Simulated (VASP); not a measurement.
# ZnSe (I-4m2) in VASP: notebook

Runs on ZnSe. Level: LDA. Tasks: single point.

Everything below comes from runs of VASP 6.6.1. Logs are shortened: lines on timing, memory, paths and dates and some standing lists are left out, and cuts for length are marked.

## 1. The cell of the first run

The structure is tetragonal, space group I-4m2 (No. 119). Conventional cell: a = 3.926 Å, b = 3.926 Å, c = 5.576 Å, α = 90.00°, β = 90.00°, γ = 90.00°. Within 3.2 Å of Zn (site symmetry -4m2) lie 4 Se at 2.41 Å. Within 3.2 Å of Se (site symmetry -4m2) lie 4 Zn at 2.41 Å.

## 2. Single point, LDA (strained cell)

INCAR

```
PREC     = Accurate       # precision mode
ENCUT    = 500            # plane-wave cutoff, eV
EDIFF    = 1E-6           # SCF threshold, eV
ISMEAR   = 0              # smearing method
SIGMA    = 0.02           # smearing width, eV
LREAL    = F              # projectors in reciprocal space
LASPH    = T              # aspherical terms in the spheres
NELM     = 120            # most SCF steps
ALGO     = Normal         # electronic algorithm
ISIF     = 2              # what is computed and relaxed
LWAVE    = F              # write WAVECAR
LCHARG   = T              # write CHGCAR
GGA      = CA             # functional
LELF     = T              # ELF
LVHAR    = T            
NBANDS   = 16             # bands
GGA_COMPAT= F
```

KPOINTS

```
Automatic mesh
0
Gamma
  8 8 8
```

POSCAR

```
ZnSe
1.0
    0.0000000000      2.7761604567      2.7881859386
    2.7761604567      0.0000000000      2.7881859386
    2.7761604567      2.7761604567      0.0000000000
Zn Se
1 1
Direct
    0.0000000000      0.0000000000      0.0000000000
    0.2500000000      0.2500000000      0.2500000000
```

Potentials or basis: VASP PAW LDA potentials, release 64 (Zn, Se).

On the command line:

```
$ cat potpaw_LDA.64/Zn/POTCAR potpaw_LDA.64/Se/POTCAR > POTCAR
$ mpirun -np 1 vasp_std > vasp.out
```

OUTCAR:

```text
PREC = Accurate
   ENCUT = 500
   EDIFF = 1E-6
   ISMEAR = 0
   LREAL = F
   LASPH = T
   NELM = 120
   ISIF = 2
   GGA = CA

 ion  position               nearest neighbor table
   1  0.000  0.000  0.000-   2 2.41   2 2.41   2 2.41   2 2.41
   2  0.250  0.250  0.250-   1 2.41   1 2.41   1 2.41   1 2.41

  LATTYP: Found a body centered tetragonal cell.
 ALAT       =     3.9260837692
 C/A-ratio  =     1.4203395050

  Lattice vectors:

 A1 = (  -2.7761604567,   0.0000000000,   2.7881859386)
 A2 = (   2.7761604567,   0.0000000000,   2.7881859386)
 A3 = (   0.0000000000,   2.7761604567,  -2.7881859386)

Analysis of symmetry for initial positions (statically):
=====================================================================
 Subroutine PRICEL returns:
 Original cell was already a primitive cell.

 Routine SETGRP: Setting up the symmetry group for a
 body centered tetragonal supercell.

 Subroutine GETGRP returns: Found  8 space group operations
 (whereof  8 operations were pure point group operations)
 out of a pool of 16 trial point group operations.

The static configuration has the point symmetry D_2d.

Analysis of symmetry for dynamics (positions and initial velocities):
=====================================================================
 Subroutine PRICEL returns:
 Original cell was already a primitive cell.

 Routine SETGRP: Setting up the symmetry group for a
 body centered tetragonal supercell.

 Subroutine GETGRP returns: Found  8 space group operations
 (whereof  8 operations were pure point group operations)
 out of a pool of 16 trial point group operations.

The dynamic configuration has the point symmetry D_2d.

 Subroutine INISYM returns: Found  8 space group operations
 (whereof  8 operations are pure point group operations),
 and found     1 'primitive' translations

----------------------------------------------------------------------------------------

                                     Primitive cell

  volume of cell :      42.9775

  direct lattice vectors                    reciprocal lattice vectors
     0.000000000  2.776160457  2.788185939    -0.180104863  0.180104863  0.179328069
     2.776160457  0.000000000  2.788185939     0.180104863 -0.180104863  0.179328069
     2.776160457  2.776160457  0.000000000     0.180104863  0.180104863 -0.179328069

  length of vectors
     3.934596258  3.934596258  3.926083769     0.311502937  0.311502937  0.311502937

  position of ions in fractional coordinates (direct lattice)
     0.000000000  0.000000000  0.000000000
     0.250000000  0.250000000  0.250000000

  ion indices of the primitive-cell ions
   primitive index   ion index
                 1           1
                 2           2

----------------------------------------------------------------------------------------

 KPOINTS: Automatic mesh

Automatic generation of k-mesh.
 Grid dimensions read from file:
 generate k-points for:    8    8    8

 Generating k-lattice:

  Cartesian coordinates                     Fractional coordinates (reciprocal lattice)
    -0.022513108  0.022513108  0.022416009     0.125000000  0.000000000  0.000000000
     0.022513108 -0.022513108  0.022416009     0.000000000  0.125000000  0.000000000
     0.022513108  0.022513108 -0.022416009     0.000000000  0.000000000  0.125000000

  Length of vectors
     0.038937867  0.038937867  0.038937867

  Shift w.r.t. Gamma in fractional coordinates (k-lattice)
     0.000000000  0.000000000  0.000000000

 Subroutine IBZKPT returns following result:
 ===========================================

 Found     59 irreducible k-points:

 Following reciprocal coordinates:
            Coordinates               Weight
  0.000000  0.000000  0.000000      1.000000
  0.125000  0.000000  0.000000      8.000000
  0.250000  0.000000  0.000000      8.000000
  0.375000  0.000000  0.000000      8.000000
  0.500000  0.000000  0.000000      4.000000
  0.125000  0.125000  0.000000      2.000000
[... 16 lines left out ...]
  0.250000  0.000000  0.125000     16.000000
  0.375000  0.000000  0.125000     16.000000
 [... further k-points ...]
   k-points           NKPTS =     59   k-points in BZ     NKDIM =     59   number of bands    NBANDS=     16
   number of dos      NEDOS =    301   number of ions     NIONS =      2
   total plane-waves  NPLWV =  27000
   dimension x,y,z NGX =    30 NGY =   30 NGZ =   30
   dimension x,y,z NGXF=    60 NGYF=   60 NGZF=   60
   ions per type =               1   1
   NGX,Y,Z   is equivalent  to a cutoff of  12.68, 12.68, 12.70 a.u.
   NGXF,Y,Z  is equivalent  to a cutoff of  25.35, 25.35, 25.41 a.u.
 SYSTEM =  unknown system
   PREC   = accura    normal or accurate (medium, high low for compatibility)
   ISTART =      0    job   : 0-new  1-cont  2-samecut
   ICHARG =      2    charge: 1-file 2-atom 10-const
   ISPIN  =      1    spin polarized calculation?
   LNONCOLLINEAR =      F non collinear calculations
   LSORBIT =      F    spin-orbit coupling
   LASPH  =      T    aspherical Exc in radial PAW
   ENCUT  =  500.0 eV  36.75 Ry    6.06 a.u.   7.17  7.17  7.16*2*pi/ulx,y,z
   NELM   =    120;   NELMIN=  2; NELMDL= -5     # of ELM steps
   EDIFF  = 0.1E-05   stopping-criterion for ELM
   LREAL  =      F    real-space projection
   EDIFFG = 0.1E-04   stopping-criterion for IOM
   NSW    =      0    number of steps for IOM
   IBRION =     -1    ionic relax: 0-MD 1-quasi-New 2-CG
   NFREE  =      0    steps in history (QN), initial steepest desc. (CG)
   ISIF   =      2    stress and relaxation
   ISYM   =      2    0-nonsym 1-usesym 2-fastsym
   POTIM  = 0.5000    time-step for ionic-motion
   TEBEG  =    0.0;   TEEND  =   0.0 temperature during run
   PSTRESS=    0.0 pullay stress
   NELECT =      18.0000    total number of electrons
   NUPDOWN=      -1.0000    fix difference up-down
   EMIN   =  10.00;   EMAX   =-10.00  energy-range for DOS
   EFERMI =   0.00;   METHOD = LEGACY
   ISMEAR =     0;   SIGMA  =   0.02  broadening in eV -4-tet -1-fermi 0-gaus
   EFERMI_NEDOS =   21; number of points for ismear=-14 and -15
   IALGO  =     38    algorithm
   IMIX   =      4    mixing-type and parameters
     AMIX     =   0.40;   BMIX     =  1.00
     AMIX_MAG =   1.60;   BMIX_MAG =  1.00
  volume/ion in A,a.u.               =      21.49       145.01
  Fermi-wavevector in a.u.,A,eV,Ry     =   1.224857  2.314644 20.412475  1.500275
  Thomas-Fermi vector in A             =   2.359916
   LORBIT       =      0    0 simple, 1 ext, 2 COOP (PROOUT), +10 PAW based schemes
   GGA     = CA    functional components
   LHFCALC =     F    Hartree Fock is set to
   AEXX    =    0.0000 exact exchange contribution
   IVDW    =     0    specifies the selected vdW correction
   LEPSILON=     F    determine dielectric tensor
   LRPA    =     F    only Hartree local field effects (RPA)
 non-spin polarized calculation
 Gauss-broadening in eV      SIGMA  =   0.02
  energy-cutoff  :      500.00
  volume of cell :       42.98
 maximum number of plane-waves:      1107
 NGX is ok and might be reduce to    30

 number of electron      17.9999987 magnetization

 Free energy of the ion-electron system (eV)
  ---------------------------------------------------
  ext. energy  EPLUGINS =         0.00000000
  ---------------------------------------------------
  free energy    TOTEN  =        -7.37106384 eV

  energy without entropy =       -7.37106384  energy(sigma->0) =       -7.37106384

 E-fermi :   2.1488     XC(G=0):  -9.9556

 val. band max:        2.0340869843   @ k =   0.0000   0.0000   0.0000
 cond. band min:       3.3345794973   @ k =   0.0000   0.0000   0.0000
 fundamental gap:      1.3004925130
 Fermi energy:         2.1487891437

 k-point     1 :       0.0000    0.0000    0.0000
  band No.  band energies     occupation
      1     -11.6455      2.00000
      2      -4.8751      2.00000
      3      -4.8731      2.00000
      4      -4.8731      2.00000
      5      -4.4620      2.00000
      6      -4.4608      2.00000
[... 8 lines left out ...]
     15      13.5859      0.00000
     16      13.6685      0.00000

 k-point     2 :       0.1250    0.0000    0.0000
  band No.  band energies     occupation
      1     -11.5327      2.00000
      2      -4.8702      2.00000
      3      -4.8567      2.00000
      4      -4.8553      2.00000
      5      -4.4637      2.00000
      6      -4.4627      2.00000
[... 8 lines left out ...]
     15      12.7638      0.00000
     16      12.7931      0.00000

 k-point     3 :       0.2500    0.0000    0.0000
  band No.  band energies     occupation
      1     -11.2378      2.00000
      2      -4.8207      2.00000
      3      -4.8177      2.00000
      4      -4.8163      2.00000
      5      -4.4618      2.00000
      6      -4.4616      2.00000
[... 8 lines left out ...]
     15      12.4937      0.00000
     16      12.6123      0.00000

 k-point     4 :       0.3750    0.0000    0.0000
  band No.  band energies     occupation
      1     -10.9027      2.00000
      2      -4.7879      2.00000
      3      -4.7853      2.00000
      4      -4.6150      2.00000
      5      -4.4498      2.00000
      6      -4.4491      2.00000
[... 8 lines left out ...]
     15      13.6647      0.00000
     16      13.6815      0.00000
[... 324 lines left out ...]
 k-point    22 :       0.1250    0.0000    0.1250
  band No.  band energies     occupation
      1     -11.4946      2.00000
      2      -4.8870      2.00000
      3      -4.8421      2.00000
      4      -4.8398      2.00000
      5      -4.4746      2.00000
      6      -4.4535      2.00000
[... 8 lines left out ...]
     15      13.3023      0.00000
     16      13.8340      0.00000

 k-point    23 :       0.2500    0.0000    0.1250
  band No.  band energies     occupation
      1     -11.2592      2.00000
      2      -4.8744      2.00000
      3      -4.8005      2.00000
      4      -4.7971      2.00000
      5      -4.4812      2.00000
      6      -4.4463      2.00000
[... 8 lines left out ...]
     15      13.6490      0.00000
     16      14.1335      0.00000

 k-point    24 :       0.3750    0.0000    0.1250
  band No.  band energies     occupation
      1     -10.9322      2.00000
      2      -4.8070      2.00000
      3      -4.7638      2.00000
      4      -4.6966      2.00000
      5      -4.4592      2.00000
      6      -4.4377      2.00000
[... 8 lines left out ...]
     15      13.7781      0.00000
     16      14.4648      0.00000

 [... further k-points ...]

------------------------ aborting loop because EDIFF is reached ----------------------------------------

  FORCE on cell =-STRESS in cart. coord.  units (eV):
  Direction    XX          YY          ZZ          XY          YZ          ZX
  --------------------------------------------------------------------------------------
  -------------------------------------------------------------------------------------
  Total        0.1888342      0.1888342      0.1443730      0.0000000      0.0000000     -0.0000000
  in kB        7.0396384      7.0396384      5.3821471      0.0000000      0.0000000     -0.0000000
  external PRESSURE =       6.4871413 kB  Pullay stress =       0.0000000 kB

 VOLUME and BASIS-vectors are now :
 -----------------------------------------------------------------------------
  energy-cutoff  :      500.00
  volume of cell :       42.98
      direct lattice vectors                 reciprocal lattice vectors
     0.000000000  2.776160457  2.788185939    -0.180104863  0.180104863  0.179328069
     2.776160457  0.000000000  2.788185939     0.180104863 -0.180104863  0.179328069
     2.776160457  2.776160457  0.000000000     0.180104863  0.180104863 -0.179328069

 POSITION                                       TOTAL-FORCE (eV/Angst)
 -----------------------------------------------------------------------------------
      0.00000      0.00000      0.00000         0.000000      0.000000     -0.000000
      1.38808      1.38808      1.39409        -0.000000     -0.000000      0.000000
 -----------------------------------------------------------------------------------
    total drift:                               -0.000000     -0.000000      0.000000

  FREE ENERGIE OF THE ION-ELECTRON SYSTEM (eV)
  ---------------------------------------------------
  free  energy   TOTEN  =        -7.3710638381 eV

  energy  without entropy=       -7.3710638381  energy(sigma->0) =       -7.37106384
```

It took 50 s on 1 thread of Intel Xeon (Emerald Rapids), shared host; peak memory 0.17 GiB.

What came out:

- Free energy: -7.3711 eV
- Pressure: 0.6 GPa
- Band gap on the k mesh: 1.30 eV

Levels at points of the mesh, in eV from the valence-band top:
| k point | band 5 | band 6 | band 7 | band 8 | band 9 | band 10 | band 11 | band 12 | band 13 | band 14 |
| --- | --- | --- | --- | --- | --- | --- | --- | --- | --- | --- |
| (0.00, 0.00, 0.00) | -6.50 | -6.49 | -0.02 | 0.00 | 0.00 | 1.30 | 5.68 | 5.68 | 5.68 | 9.87 |
| (0.50, 0.00, 0.00) | -6.47 | -6.31 | -5.68 | -0.98 | -0.95 | 2.47 | 6.25 | 6.29 | 8.49 | 11.02 |
| (0.50, 0.50, 0.00) | -6.44 | -6.30 | -5.11 | -2.41 | -2.41 | 2.69 | 3.34 | 10.92 | 11.48 | 11.48 |
| (0.50, 0.00, 0.50) | -6.44 | -6.29 | -5.08 | -2.44 | -2.43 | 2.66 | 3.29 | 10.96 | 11.45 | 11.51 |

Caveat: the cell differs from its parent crystal (strained cell).

## 3. Single point, LDA (strained cell)

INCAR

```
SYSTEM = ZnSe
ALGO = Normal
EDIFF = 1E-6
ENCUT = 500
GGA = CA
GGA_COMPAT = .FALSE.
ISIF = 2
ISMEAR = 0
LASPH = .TRUE.
LCHARG = .TRUE.
LELF = .TRUE.
LREAL = .FALSE.
LVHAR = .TRUE.
LWAVE = .FALSE.
NBANDS = 16
NELM = 120
PREC = Accurate
SIGMA = 0.02
```

KPOINTS

```
k-points
0
G
  8 8 8
  0 0 0
```

POSCAR

```
ZnSe
1.0
    0.0000000000      2.7761604567      2.7911518627
    2.7761604567      0.0000000000      2.7911518627
    2.7761604567      2.7761604567      0.0000000000
Zn Se
1 1
Direct
    0.0000000000      0.0000000000      0.0000000000
    0.2500000000      0.2500000000      0.2500000000
```

Potentials or basis: VASP PAW LDA potentials, release 64 (Zn, Se).

On the command line:

```
$ cat potpaw_LDA.64/Zn/POTCAR potpaw_LDA.64/Se/POTCAR > POTCAR
$ mpirun -np 1 vasp_std > vasp.out
```

Run time: 46 s. Hardware: 1 thread of Intel Xeon (Emerald Rapids), shared host; peak memory 0.17 GiB.

It converged, with:

```
Free energy            : -7.3712 eV
Pressure               : 0.6 GPa
Band gap on the k mesh : 1.29 eV
```

Stress tensor (GPa, compression positive):
```
0.64 0.00 0.00
0.00 0.64 0.00
0.00 0.00 0.43
```

Levels at points of the mesh, in eV from the valence-band top:
| k point | band 5 | band 6 | band 7 | band 8 | band 9 | band 10 | band 11 | band 12 | band 13 | band 14 |
| --- | --- | --- | --- | --- | --- | --- | --- | --- | --- | --- |
| (0.00, 0.00, 0.00) | -6.49 | -6.49 | -0.02 | 0.00 | 0.00 | 1.29 | 5.67 | 5.67 | 5.68 | 9.86 |
| (0.50, 0.00, 0.00) | -6.47 | -6.31 | -5.67 | -0.98 | -0.95 | 2.46 | 6.24 | 6.29 | 8.49 | 11.02 |
| (0.50, 0.50, 0.00) | -6.44 | -6.30 | -5.11 | -2.40 | -2.40 | 2.69 | 3.34 | 10.91 | 11.48 | 11.48 |
| (0.50, 0.00, 0.50) | -6.44 | -6.29 | -5.07 | -2.44 | -2.43 | 2.66 | 3.29 | 10.96 | 11.44 | 11.50 |

Caveat: the cell differs from its parent crystal (strained cell).
